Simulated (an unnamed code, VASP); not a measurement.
# RbCl in VASP and in the unnamed code

```xyz
2
Lattice="0.0000 3.3057 3.3057 3.3057 0.0000 3.3057 3.3057 3.3057 0.0000" Properties=species:S:1:pos:R:3 pbc="T T T"
Rb    0.0000    0.0000    0.0000
Cl    3.3057    3.3057    3.3057
```

Alike in both runs: task single point; functional HF; k mesh 4 × 4 × 4; no spin polarisation.

```csv
,VASP,unnamed code
version,VASP 6.6.1,unnamed code
potentials or method,"VASP PAW PBE potentials, release 64 (Rb_sv, Cl)","plane waves, PAW"
plane-wave cutoff (eV),400,420
occupations,"gaussian, width 0.01 eV",fixed
valence electrons in the cell,16,16
```

```tsv
	VASP	unnamed code	unnamed code less VASP
gap on the k mesh at the Fermi level (eV)	13.11	13.07	-0.030
pressure (GPa)	1.9	2.1	+0.15
```

VASP's potentials were made for PBE, not for HF. The unnamed code's warnings: stress exchange threshold loose, stress scf threshold loose.

How long it took:

|  | VASP | unnamed code |
| --- | --- | --- |
| wall time | not given | 17 s |
| run on | 1 core | 2 threads |
| processor | Intel Xeon 6975P-C (Granite Rapids) | not recorded |
| launch command | `mpirun -np 1 vasp_std > vasp.out` | `dft run input.yaml --threads 2 --pin off --max-ram 2211MiB --backend cpu --events-out ev --progress --plain --runs-dir out` |

Each time is that of a single run on a shared host, so it is rough. A time includes anything else that the run computed. The unnamed code was a development build. These times show the scale of the cost.
